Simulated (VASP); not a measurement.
# ZnSiP2 (I-42d) in VASP: settings compared, part 2 of 2

VASP 6.6.1.

## Step 4: Single point, PBE

This run uses another cell than the first one, of 19.32 Å³/atom.

INCAR

```
SYSTEM = ZnSiP2
PREC = Accurate
ENCUT = 500
EDIFF = 1E-6
ISMEAR = -1
SIGMA = 0.05
LREAL = .False.
LASPH = .True.
NELM = 120
ALGO = Normal
ISIF = 2
LWAVE = .False.
LCHARG = .False.
GGA = PE
NBANDS = 36
GGA_COMPAT = .False.
```

KPOINTS

```
regular mesh
0
Gamma
  7 7 7
  0 0 0
```

POSCAR

```
ZnSiP2
1.0
   -2.7083966215      2.7083966215      5.2678360563
    2.7083966215     -2.7083966215      5.2678360563
    2.7083966215      2.7083966215     -5.2678360563
Zn P Si
2 4 2
Direct
    0.7500000000      0.2500000000      0.5000000000
    0.0000000000      0.0000000000      0.0000000000
    0.1422510156      0.6250000000      0.0172510156
    0.6077489844      0.1250000000      0.9827489844
    0.8750000000      0.8577489844      0.4827489844
    0.3750000000      0.3922510156      0.5172510156
    0.2500000000      0.7500000000      0.5000000000
    0.5000000000      0.5000000000      0.0000000000
```

Potentials or basis: VASP PAW PBE potentials, release 64 (Zn, P, Si).

The run is started by

```sh
$ cat potpaw_PBE.64/Zn/POTCAR potpaw_PBE.64/P/POTCAR potpaw_PBE.64/Si/POTCAR > POTCAR
$ mpirun -np 1 vasp_std > vasp.out
```

OUTCAR:

```text
SYSTEM = ZnSiP2
   PREC = Accurate
   ENCUT = 500
   EDIFF = 1E-6
   ISMEAR = -1
   LREAL = .False.
   LASPH = .True.
   NELM = 120
   ISIF = 2
   GGA = PE

 ion  position               nearest neighbor table
   1  0.750  0.250  0.500-   3 2.38   5 2.38   6 2.38   4 2.38
   2  0.000  0.000  0.000-   6 2.38   3 2.38   4 2.38   5 2.38
   3  0.142  0.625  0.017-   7 2.27   8 2.27   2 2.38   1 2.38
   4  0.608  0.125  0.983-   8 2.27   7 2.27   1 2.38   2 2.38
   5  0.875  0.858  0.483-   7 2.27   8 2.27   2 2.38   1 2.38
   6  0.375  0.392  0.517-   7 2.27   8 2.27   1 2.38   2 2.38
   7  0.250  0.750  0.500-   5 2.27   4 2.27   3 2.27   6 2.27
   8  0.500  0.500  0.000-   4 2.27   3 2.27   5 2.27   6 2.27

  LATTYP: Found a body centered tetragonal cell.
 ALAT       =     5.4167932430
 C/A-ratio  =     1.9450017086

  Lattice vectors:

 A1 = (  -2.7083966215,   2.7083966215,   5.2678360563)
 A2 = (   2.7083966215,  -2.7083966215,   5.2678360563)
 A3 = (   2.7083966215,   2.7083966215,  -5.2678360563)

Analysis of symmetry for initial positions (statically):
[... 191 lines left out ...]
 Fermi energy:         5.0932986172

 k-point     1 :       0.0000    0.0000    0.0000
  band No.  band energies     occupation
      1      -8.4719      2.00000
      2      -5.6100      2.00000
      3      -5.6057      2.00000
      4      -5.6057      2.00000
      5      -4.0807      2.00000
      6      -2.3040      2.00000
[... 925 lines left out ...]
     35       9.5394      0.00000
     36       9.8754      0.00000

 [... further k-points ...]

------------------------ aborting loop because EDIFF is reached ----------------------------------------

  FORCE on cell =-STRESS in cart. coord.  units (eV):
  Direction    XX          YY          ZZ          XY          YZ          ZX
  --------------------------------------------------------------------------------------
  -------------------------------------------------------------------------------------
  Total        0.0870013      0.0870013      0.0827563      0.0000000     -0.0000000      0.0000000
  in kB        0.9018193      0.9018193      0.8578170      0.0000000     -0.0000000      0.0000000
  external PRESSURE =       0.8871519 kB  Pullay stress =       0.0000000 kB

 VOLUME and BASIS-vectors are now :
 -----------------------------------------------------------------------------
  energy-cutoff  :      500.00
  volume of cell :      154.57
      direct lattice vectors                 reciprocal lattice vectors
    -2.708396621  2.708396621  5.267836056     0.000000000  0.184611071  0.094915634
     2.708396621 -2.708396621  5.267836056     0.184611071  0.000000000  0.094915634
     2.708396621  2.708396621 -5.267836056     0.184611071  0.184611071  0.000000000

 POSITION                                       TOTAL-FORCE (eV/Angst)
 -----------------------------------------------------------------------------------
      0.00000      2.70840      2.63392        -0.000000      0.000000      0.000000
      0.00000      0.00000      0.00000        -0.000000     -0.000000     -0.000000
      1.35420     -1.26075      3.95088         0.000000      0.031048     -0.000000
      1.35420      3.96915     -1.31696        -0.000000     -0.031048      0.000000
      1.26075      1.35420      6.58480        -0.031048     -0.000000      0.000000
      1.44764      1.35420      1.31696         0.031048      0.000000     -0.000000
      2.70840      0.00000      2.63392        -0.000000     -0.000000      0.000000
      0.00000      0.00000      5.26784        -0.000000      0.000000      0.000000
 -----------------------------------------------------------------------------------
    total drift:                                0.000001      0.000001     -0.000002

  FREE ENERGIE OF THE ION-ELECTRON SYSTEM (eV)
  ---------------------------------------------------
  free  energy   TOTEN  =       -37.2050081648 eV

  energy  without entropy=      -37.2050081372  energy(sigma->0) =      -37.20500815
```

OSZICAR:

```text
N       E                     dE             d eps       ncg     rms          rms(c)
DAV:   1     0.321932099675E+03    0.32193E+03   -0.22067E+04  2880   0.144E+03
DAV:   2    -0.270022012692E+01   -0.32463E+03   -0.30945E+03  2932   0.325E+02
DAV:   3    -0.373702687590E+02   -0.34670E+02   -0.34015E+02  3428   0.107E+02
DAV:   4    -0.384755854939E+02   -0.11053E+01   -0.11004E+01  3568   0.186E+01
DAV:   5    -0.384953355907E+02   -0.19750E-01   -0.19731E-01  3480   0.262E+00    0.114E+01
DAV:   6    -0.372768801122E+02    0.12185E+01   -0.31167E+00  4008   0.446E+01    0.779E+00
DAV:   7    -0.372139886640E+02    0.62891E-01   -0.23394E+00  3172   0.921E+00    0.352E+00
DAV:   8    -0.372065605595E+02    0.74281E-02   -0.54294E-02  3540   0.124E+00    0.133E+00
DAV:   9    -0.372046012157E+02    0.19593E-02   -0.17695E-02  4232   0.992E-01    0.190E-01
DAV:  10    -0.372047216215E+02   -0.12041E-03   -0.15373E-03  3572   0.393E-01    0.128E-01
DAV:  11    -0.372049610152E+02   -0.23939E-03   -0.49056E-04  3316   0.136E-01    0.519E-02
DAV:  12    -0.372050013380E+02   -0.40323E-04   -0.57931E-05  3516   0.102E-01    0.132E-02
DAV:  13    -0.372050074217E+02   -0.60837E-05   -0.18388E-05  3236   0.316E-02    0.679E-03
DAV:  14    -0.372050081648E+02   -0.74307E-06   -0.14646E-06  2400   0.953E-03
   1 F= -.37205008E+02 E0= -.37205008E+02  d E =-.275610E-07
```

Wall time 2.2 min (1 thread of Intel Xeon 6975P-C (Granite Rapids), shared host); peak memory 0.42 GiB.

Results:

* Free energy: -37.2050 eV
* Pressure: 0.1 GPa
* Largest force: 0.031 eV/Å
* Band gap on the k mesh: 1.36 eV

Forces on the atoms (eV/Å):
```
Zn   0.000  0.000  0.000
Zn   0.000  0.000  0.000
P    0.000  0.031  0.000
P    0.000 -0.031  0.000
P   -0.031  0.000  0.000
P    0.031  0.000  0.000
Si   0.000  0.000  0.000
Si   0.000  0.000  0.000
```

Caveat: an odd mesh through Γ misses points on the zone boundary, where band edges can lie.

## Step 5: The runs side by side

```tsv
level	potentials or basis	cell	gap on the mesh (eV)	pressure (GPa)	largest force (eV/Å)
LDA	VASP PAW LDA potentials, release 64 (Zn, P, Si)	a = 6.550 Å, angles 130.9, 130.9, 72.0°, 8 atoms	1.27	-5.8	0.10
LDA	VASP PAW LDA potentials, release 64 (Zn, P, Si)	a = 6.591 Å, angles 130.9, 130.9, 72.0°, 8 atoms	1.30	-7.1	0.07
PBE	VASP PAW PBE potentials, release 64 (Zn, P, Si)	a = 6.513 Å, angles 130.9, 130.9, 72.0°, 8 atoms	1.36	0.1	0.03
```

Alike in all rows: task single point; no spin polarisation; k mesh 7 × 7 × 7; cutoff (eV) 500; smearing fermi-dirac 0.05 eV.

Caveats: an odd mesh through Γ misses points on the zone boundary, where band edges can lie; the cell stands under tension (at least some runs).

Absolute energies hang on the potentials; compare differences alone.
